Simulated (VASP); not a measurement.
Here is a VASP 6.6.1 calculation.

Contents of INCAR:

```
ALGO = Normal ; EDIFF = 1E-8
ENCUT = 400 ; GGA = PS
GGA_COMPAT = False ; ISIF = 2
ISMEAR = -1 ; LASPH = True
LCHARG = False ; LEFG = True
LREAL = False ; LWAVE = False
NBANDS = 8 ; NELM = 120
PREC = Accurate ; SIGMA = 0.08
```

Contents of KPOINTS:

```
k-points
0
Gamma
  12 12 12
```

File POSCAR:

```
Sb
1.0
    3.1600000000      0.0316000000      0.0316000000
    0.0316000000      3.1600000000      0.0316000000
    0.0316000000      0.0316000000      3.1600000000
Sb
1
Direct
    0.0000000000      0.0000000000      0.0000000000
```

Potentials or basis: VASP PAW PBE potentials, release 64 (Sb).

Run with:

```bash
$ cat potpaw_PBE.64/Sb/POTCAR > POTCAR
$ mpirun -np 1 vasp_std > vasp.out
```

Q: Predict the pressure.

A: -4.6 GPa.

Q: Estimate the band gap on the k mesh.

A: Zero (an odd number of electrons rules out a gap without spin polarisation).

Electric field gradients, principal values (V/Å²):
| atom | least | middle | greatest (by size) |
| --- | --- | --- | --- |
| 1 Sb | -5.809 | -5.809 | 11.619 |

Caveat: the cell differs from its parent crystal (equal xy, yz and zx shear strains of +2 %); the cell stands under tension; without QUAD_EFG the Cq values of the log hold for a quadrupole moment of 1 mb, not for the nuclei; the PAW data sets were made with another functional, which shifts forces and pressure a little; spin-orbit coupling is left out, which moves the levels of the heavy elements; an odd number of electrons without spin polarisation forces a metal; a magnetic or distorted state may lie lower.

Time and hardware: a run of the VASP calculation behind this took 12 s of wall time on one MPI rank of Intel Xeon 8481C. The host was shared with other jobs.
